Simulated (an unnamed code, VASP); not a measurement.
**Two plane-wave programs on ReS**

POSCAR

```
ReS
1.0
    2.9755249397      0.0000000000      0.0000000000
    0.0000000000      2.9755249397      0.0000000000
    0.0000000000      0.0000000000      2.9755249397
Re S
1 1
Direct
    0.0000000000      0.0000000000      0.0000000000
    0.5000000000      0.5000000000      0.5000000000
```

INCAR.step1

```
ALGO = All
EDIFF = 1E-5
ENCUT = 580
GGA = PE
GGA_COMPAT = False
ISEARCH = 1
ISMEAR = 0
ISPIN = 2
KPAR = 4
LASPH = True
LCHARG = False
LMAXMIX = 4
LREAL = False
LWAVE = True
MAGMOM = 3.5 0
NBANDS = 18
NELM = 300
PREC = Accurate
SIGMA = 0.1
```

The input INCAR.step2:

```
ALGO = All
EDIFF = 1E-6
ENCUT = 580
GGA_COMPAT = False
ISEARCH = 1
ISIF = 2
ISMEAR = 0
ISPIN = 2
ISTART = 1
KPAR = 4
LASPH = True
LCHARG = False
LMAXMIX = 4
LMIXTAU = True
LORBIT = 11
LREAL = False
LWAVE = False
MAGMOM = 3.5 0
METAGGA = R2SCAN
NBANDS = 18
NELM = 300
PREC = Accurate
SIGMA = 0.1
```

KPOINTS

```
k-points
0
Gamma
  14 14 14
```

Input for the unnamed code:

```yaml
crystal:
  lattice:
    - [2.9755249397, 0.0, 0.0]
    - [0.0, 2.9755249397, 0.0]
    - [0.0, 0.0, 2.9755249397]
  atoms:
    - { symbol: Re, position: [0.0, 0.0, 0.0], spin: 3.5 }
    - { symbol: S, position: [0.5, 0.5, 0.5] }
basis:
  ecutwfc: 500
kpoints:
  mp_grid: { grid: [14, 14, 14] }
hamiltonian:
  xc: r2scan
scf:
  occupations: { method: gaussian, width: 0.1 }
  lower_state_search: "off"
output:
  forces: true
  stress: true
  eigenvalues: true
  populations: true
magnetization:
  spin_polarized: true
```

Alike in both runs: task single point; functional r2SCAN; k mesh 14 × 14 × 14; occupations gaussian, width 0.1 eV; collinear spin.

|  | VASP | unnamed code |
| --- | --- | --- |
| version | VASP 6.6.1 | unnamed code |
| potentials or method | VASP PAW PBE potentials, release 64 (Re, S) | scalar-relativistic, plane waves, PAW |
| plane-wave cutoff (eV) | 580 | 500 |
| valence electrons in the cell | 13 | 21 |

|  | VASP | unnamed code | unnamed code less VASP |
| --- | --- | --- | --- |
| gap on the k mesh at the Fermi level (eV) | none | none | - |
| pressure (GPa) | -2.7 | -4.0 | -1.21 |
| net moment per atom (μB) | 0.00 | 0.00 | 0.000 |

VASP's potentials were made for PBE, not for r2SCAN. A gap of «none» marks a metal or a gap that the smearing closes. VASP's potentials hold 13 valence electrons a cell and the unnamed code's 21, so a difference there can come from the potentials and not from the codes. The unnamed code's warnings: seeded moment not kept, stability check not made.

Neither program's run includes spin-orbit coupling.

Time and hardware:

- unnamed code: 13 s of wall time on 1 thread of an Intel Xeon 6975P-C (Granite Rapids), started by `dft run input.yaml --threads 1 --pin off --max-ram 2560MiB --backend cpu --events-out ev --progress --plain --runs-dir out`.

Each time is that of a single run on a host shared with other jobs, which can slow it. A run may also have computed things that aren't shown. The unnamed code was a development build.
